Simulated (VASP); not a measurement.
Si3N4, 14 atoms in the cell. The typed cell holds 14 atoms: a = 7.595 Å, b = 7.595 Å, c = 2.960 Å, α = 90.00°, β = 90.00°, γ = 120.00°.  This cell differs from its parent crystal: z stretched by +2 %.

- Program: VASP 6.6.1
- Task: relaxation of the atoms
- Functional: PBE
- Potentials or basis: VASP PAW PBE potentials, release 64 (Si, N)
- Cutoff: 520 eV
- k mesh: 4 × 4 × 10
- Occupations: fermi-dirac, width 0.02 eV
- Spin: no spin polarisation
- Dipole correction: no
- Further INCAR settings: ALGO = Normal; EDIFF = 1e-06; IBRION = 2; EDIFFG = -0.02; NSW = 80

Potentials or basis: VASP PAW PBE potentials, release 64 (Si, N).

Command:

```bash
$ cat potpaw_PBE.64/Si/POTCAR potpaw_PBE.64/N/POTCAR > POTCAR
$ mpirun -np 4 vasp_std > vasp.out
```

Hardware: 4 MPI ranks on AMD EPYC 7R43 64-Core Processor (Zen 3), on a shared host.

Question: How long does it take, and how much memory?

Answer: Run time: 3 min on 4 MPI ranks on AMD EPYC 7R43 64-Core Processor (Zen 3) (shared host), peak memory 0.29 GiB a rank. Counts: scf iterations 64, k points 24, ion steps 9.
